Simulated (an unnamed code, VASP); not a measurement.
# Al2P3 in VASP and in the unnamed code

```
CELL_PARAMETERS angstrom
-1.71492 2.97189 -0.00019
-3.78295 -0.20225 0.10163
-2.02939 0.81014 7.27915
ATOMIC_POSITIONS crystal
Al 0.61409 0.57641 0.19532
Al 0.38547 0.42394 0.80507
P 0.00092 0.99851 0.99965
P 0.72843 0.93522 0.60798
P 0.27110 0.06592 0.39199
```

Change from the starting cell: tetradymite type (R-3m, No. 166); cell x1, atoms moved at random (sigma 0.15 Å) and cell strained at random (1.5 %), then relaxed without symmetry.

Alike in both runs: functional PBE; k mesh 8 × 8 × 8; occupations gaussian, width 0.1 eV; no spin polarisation.

The unnamed code relaxed the structure, and its values are those at the end. VASP's run is a single point on that final structure, the one shown.

|  | VASP | unnamed code |
| --- | --- | --- |
| version | VASP 6.6.1 | unnamed code |
| potentials or method | VASP PAW PBE potentials, release 64 (Al, P) | scalar-relativistic, plane waves, PAW |
| plane-wave cutoff (eV) | 520 | 420 |
| valence electrons in the cell | 21 | 21 |

```csv
,VASP,unnamed code,unnamed code less VASP
gap on the k mesh at the Fermi level (eV),none,none,-
pressure (GPa),-0.1,0.0,+0.13
rms of the force components (eV/Å),0.011,0.001,-0.0093
```

A gap of «none» marks a metal or a gap that the smearing closes.

How long it took:

- unnamed code: 259 s of wall time on 1 thread of an Intel Xeon 6975P-C (Granite Rapids), started by `dft run input.yaml --threads 1 --pin off --max-ram 2560MiB --backend cpu --events-out ev --progress --plain --runs-dir out`.

Each time is that of a single run on a shared host, so it is rough. The unnamed code's time covers its whole relaxation, of 14 steps. The unnamed code was a development build. These times show the scale of the cost.
